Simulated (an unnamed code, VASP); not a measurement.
Two plane-wave programs on SbSe

```
CELL_PARAMETERS angstrom
0.00000 2.49661 2.49661
2.49661 0.00000 2.49661
2.49661 2.49661 0.00000
ATOMIC_POSITIONS crystal
Sb 0.00000 0.00000 0.00000
Se 0.50000 0.50000 0.50000
```

Alike in both runs: task relaxation of cell and atoms; functional PBE; k mesh 8 × 8 × 8; occupations gaussian, width 0.1 eV; no spin polarisation.

|  | VASP | unnamed code |
| --- | --- | --- |
| version | VASP 6.6.1 | unnamed code |
| potentials or method | VASP PAW PBE potentials, release 64 (Sb, Se), cutoff 600 eV | scalar-relativistic, plane waves, PAW |
| valence electrons in the cell | 11 | 31 |

```csv
,VASP,unnamed code,unnamed code less VASP
"gap on the k mesh at the Fermi level, each at its own relaxed structure (eV)",none,none,-
relaxed volume (Å³/atom),26.97,26.96,-0.017
relaxed cell length with the largest relative difference (Å),4.241,4.240,-0.0009
```

A gap of «none» marks a metal or a gap that the smearing closes. VASP's potentials hold 11 valence electrons a cell and the unnamed code's 31, so a difference there can come from the potentials and not from the codes.

Spin-orbit coupling is off throughout. Noted on VASP's run: the volume moved by over 15 %.
